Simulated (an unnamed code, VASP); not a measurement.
# One calculation of Bi, two programs

File INCAR:

```
PREC     = Accurate       # precision mode
ENCUT    = 520            # plane-wave cutoff, eV
EDIFF    = 1E-6           # SCF threshold, eV
ISMEAR   = 0              # smearing method
SIGMA    = 0.15           # smearing width, eV
LREAL    = False          # projectors in reciprocal space
LASPH    = True           # aspherical terms in the spheres
NELM     = 60             # most SCF steps
ALGO     = Fast           # electronic algorithm
ISIF     = 2              # what is computed and relaxed
LWAVE    = False          # write WAVECAR
LCHARG   = True           # write CHGCAR
GGA      = PS             # functional
IVDW     = 12             # dispersion correction
LELF     = True           # ELF
LVHAR    = True         
NBANDS   = 14             # bands
```

The input KPOINTS:

```
regular mesh
0
Gamma
  18 18 18
```

The input POSCAR:

```
Bi
1.0
   -1.7427281810      1.7427281810      2.5321840470
    1.7427281810     -1.7427281810      2.5321840470
    1.7427281810      1.7427281810     -2.5321840470
Bi
1
Direct
    0.0000000000      0.0000000000      0.0000000000
```

Input for the unnamed code:

```yaml
crystal:
  lattice:
    - [-1.742728181, 1.742728181, 2.532184047]
    - [1.742728181, -1.742728181, 2.532184047]
    - [1.742728181, 1.742728181, -2.532184047]
  atoms:
    - { symbol: Bi, position: [0.0, 0.0, 0.0] }
basis:
  ecutwfc: 420
kpoints:
  mp_grid: { grid: [18, 18, 18] }
hamiltonian:
  xc: pbesol
  pseudopotentials: { kind: paw }
  dispersion: d3bj
scf:
  occupations: { method: gaussian, width: 0.15 }
output:
  forces: true
  stress: true
  eigenvalues: true
```

Alike in both runs: task single point; functional PBEsol; dispersion D3(BJ); k mesh 18 × 18 × 18; occupations gaussian, width 0.15 eV; no spin polarisation.

```csv
,VASP,unnamed code
version,VASP 6.6.1,unnamed code
potentials or method,"VASP PAW PBE potentials, release 64 (Bi_d)","scalar-relativistic, plane waves, PAW"
plane-wave cutoff (eV),520,420
valence electrons in the cell,15,15
```

VASP gave:

| Property | Result |
| --- | --- |
| gap on the k mesh at the Fermi level (eV) | none |
| pressure (GPa) | -4.1 |
| traceless stress, the component that is largest in VASP (GPa) | 0.19 |

Task: Estimate the unnamed code's values.

Result: gap on the k mesh at the Fermi level (eV): none; pressure (GPa): -4.1; traceless stress, the component that is largest in VASP (GPa): 0.20.

VASP's potentials were made for PBE, not for PBEsol. A gap of «none» marks a metal or a gap that the smearing closes.

Neither program's run includes spin-orbit coupling.

Time and hardware:

|  | unnamed code | VASP |
| --- | --- | --- |
| wall time | 15 s | not given |
| run on | 1 thread | 1 core |
| processor | Arm Neoverse N1 | Intel Xeon Platinum 8375C (Ice Lake) |
| launch command | `dft run input.yaml --threads 1 --pin off --max-ram 2048MiB --backend cpu --events-out ev --progress --plain --runs-dir out` | `mpirun -np 1 vasp_std > vasp.out` |

Each run was timed once on a shared host, so it is rough. A time includes anything else that the run computed. The unnamed code was a development build.
